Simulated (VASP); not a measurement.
Wanted: the native input for a VASP 6.6.1 run.

```yaml
Task: single point
Functional: PBE
Potentials_or_basis: VASP PAW PBE potentials, release 64 (Hf_pv, O)
Cutoff: 520 eV
k_mesh: 2 × 2 × 1
Occupations: gaussian, width 0.05 eV
Spin: collinear spin, zero start
Dipole_correction: no
Further_INCAR_settings: LREAL = Auto; ALGO = Normal; EDIFF = 1e-06; NBANDS = 206
```

The structure of Hf16O31 (a cell with a defect) lies in POSCAR:

```
Hf16O31
1.0
   -4.8135330000     -4.8135330000      3.2054150000
   -4.8135330000      4.8135330000      3.2054150000
   -9.6270660000      0.0000000000     -6.4108310000
Hf O
16 31
Direct
    0.0019378739     -0.0033229367     -0.0002532223
    0.2509252062      0.2477212653      0.7498034072
    0.4994150909      0.4949125324     -0.0010923538
    0.5003230406      0.4986375735      0.4996716812
    0.7514358175      0.7476337752      0.2496021787
    0.7533058102      0.7514496088      0.7491907507
   -0.0000887888      0.0032743492      0.5027075119
    0.2484666696      0.2510562731      0.2502992958
    0.7465510014      0.2606778921      0.7543633937
   -0.0010699672      0.5021900626      0.5013328524
    0.2583593669      0.7450342120      0.7509633073
    0.2504078092      0.7499563939      0.2507584004
    0.5011398113     -0.0024688807     -0.0000052215
    0.5000082258     -0.0008972766      0.4988442916
    0.7521582556      0.2469211636      0.2504850796
   -0.0057948588      0.4982386338     -0.0027258136
    0.9252846090      0.7312014353      0.5754174202
    0.1771308875      0.9759012470      0.8261823968
    0.1727069940      0.9787959371      0.3270264855
    0.4223950650      0.2246178888      0.0771181094
    0.4232665176      0.2273794001      0.5759859329
    0.6752390546      0.4762248389      0.3266303579
    0.9217251692      0.7271273127      0.0744990907
    0.7712718322      0.0799277609      0.9243269297
    0.0186245873      0.3299629130      0.6770278656
    0.2700642017      0.5718067989      0.9261876460
    0.2714089736      0.5759075598      0.4245959090
    0.5223704991      0.8254133027      0.1736338964
    0.5262698878      0.8260653069      0.6726440743
    0.7717964173      0.0759695298      0.4246923390
    0.0212869930      0.3279207471      0.1725784332
    0.4791753481      0.1773033565      0.8271662255
    0.7260744575      0.4277875985      0.5795889715
    0.9816862683      0.6750703324      0.8233725168
    0.9790319204      0.6724066643      0.3263387488
    0.2302929683      0.9207468387      0.0755762819
    0.2295584722      0.9218512205      0.5779111131
    0.4792050173      0.1727860077      0.3255476404
    0.7254387680      0.4197731211      0.0766220889
    0.8249405337      0.0259445170      0.6753948910
    0.0764260398      0.2734527242      0.4249517630
    0.3265512704      0.5196149316      0.6735802257
    0.3282535546      0.5205721833      0.1739153572
    0.5781862508      0.7655760547      0.9227946736
    0.5765792463      0.7703774254      0.4230840820
    0.8293380903      0.0187456071      0.1739957897
    0.0782107995      0.2682773979      0.9242210287
```

These files were run (other wordings do the same):

INCAR

```
ALGO = Normal ; EDIFF = 1E-6
ENCUT = 520 ; GGA = PE
ISIF = 2 ; ISMEAR = 0
ISPIN = 2 ; LASPH = True
LCHARG = False ; LMAXMIX = 4
LORBIT = 11 ; LREAL = Auto
LUSENCCL = False ; LWAVE = False
MAGMOM = 0 0 0 0 0 0 0 0 0 0 0 0 0 0 0 0 0 0 0 0 0 0 0 0 0 0 0 0 0 0 0 0 0 0 0 0 0 0 0 0 0 0 0 0 0 0 0 ; NBANDS = 206
NELM = 150 ; PREC = Accurate
SIGMA = 0.05
```

KPOINTS

```
k-points
0
Gamma
  2 2 1
```

Potentials or basis: VASP PAW PBE potentials, release 64 (Hf_pv, O).

The run is started by

```sh
$ cat potpaw_PBE.64/Hf_pv/POTCAR potpaw_PBE.64/O/POTCAR > POTCAR
$ mpirun -np 1 vasp_std > vasp.out
```

Results of the run:

```
Pressure                                              : 4.6 GPa
Largest force                                         : 0.141 eV/Å
Band gap on the k mesh                                : 1.23 eV
Net moment                                            : 0.00 μB per cell
Valence electrons inside the program's atomic spheres : Hf 8.49, 8.41, 8.43, 8.48, 8.38, 8.47 (each value once); O 5.12, 5.11, 5.09, 5.10 (each value once)
```

Caveat: the k points lie up to 0.59 Å⁻¹ apart; spin-orbit coupling is left out, which moves the levels of the heavy elements.

Run time: 4.6 min on 1 × NVIDIA H100 80GB with 1 thread of AMD EPYC 7R13 Processor (Zen 3), on a shared host, peak memory 2 GiB.
